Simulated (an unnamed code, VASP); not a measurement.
# Two plane-wave programs on Ta3N5

```
CELL_PARAMETERS angstrom
1.94310 -5.10590 0.00000
1.94310 5.10590 0.00000
0.00000 0.00000 10.26240
ATOMIC_POSITIONS crystal
Ta 0.80290 0.19710 0.75000
Ta 0.19710 0.80290 0.25000
Ta 0.86545 0.13455 0.05906
Ta 0.13455 0.86545 0.55906
Ta 0.13455 0.86545 0.94094
Ta 0.86545 0.13455 0.44094
N 0.23678 0.76322 0.75000
N 0.76322 0.23678 0.25000
N 0.95299 0.04701 0.61949
N 0.04701 0.95299 0.11949
N 0.04701 0.95299 0.38051
N 0.95299 0.04701 0.88051
N 0.69138 0.30862 0.57378
N 0.30862 0.69138 0.07378
N 0.30862 0.69138 0.42622
N 0.69138 0.30862 0.92622
```

Alike in both runs: task single point; functional r2SCAN; k mesh 6 × 6 × 2; occupations gaussian, width 0.1 eV; no spin polarisation.

|  | VASP | unnamed code |
| --- | --- | --- |
| version | VASP 6.6.1 | unnamed code |
| potentials or method | VASP PAW PBE potentials, release 64 (Ta_pv, N) | scalar-relativistic, plane waves, PAW |
| plane-wave cutoff (eV) | 520 | 500 |
| valence electrons in the cell | 116 | 128 |

```csv
,VASP,unnamed code,unnamed code less VASP
gap on the k mesh at the Fermi level (eV),1.58,1.59,+0.008
least direct gap on the mesh (eV),1.80,1.81,+0.012
pressure (GPa),2.4,1.0,-1.39
"traceless stress, the component that is largest in VASP (GPa)",-0.73,-0.71,+0.021
rms of the force components (eV/Å),0.093,0.104,+0.0108
```

VASP's potentials were made for PBE, not for r2SCAN. Atom by atom the forces differ by 0.021 eV/Å (rms over components). VASP's potentials hold 116 valence electrons a cell and the unnamed code's 128, so a difference there can come from the potentials and not from the codes.

Neither program's run includes spin-orbit coupling.

Run times:

- unnamed code: 7.1 s of wall time on 4 threads of an Intel Xeon 6975P-C (Granite Rapids), started by `dft run input.yaml --threads 4 --pin off --max-ram 10240MiB --backend cpu --events-out ev --progress --plain --runs-dir out`.

Each time is that of a single run on a shared host, so it is rough. A run may also have computed things that aren't shown. The unnamed code was a development build. These times show the scale of the cost.
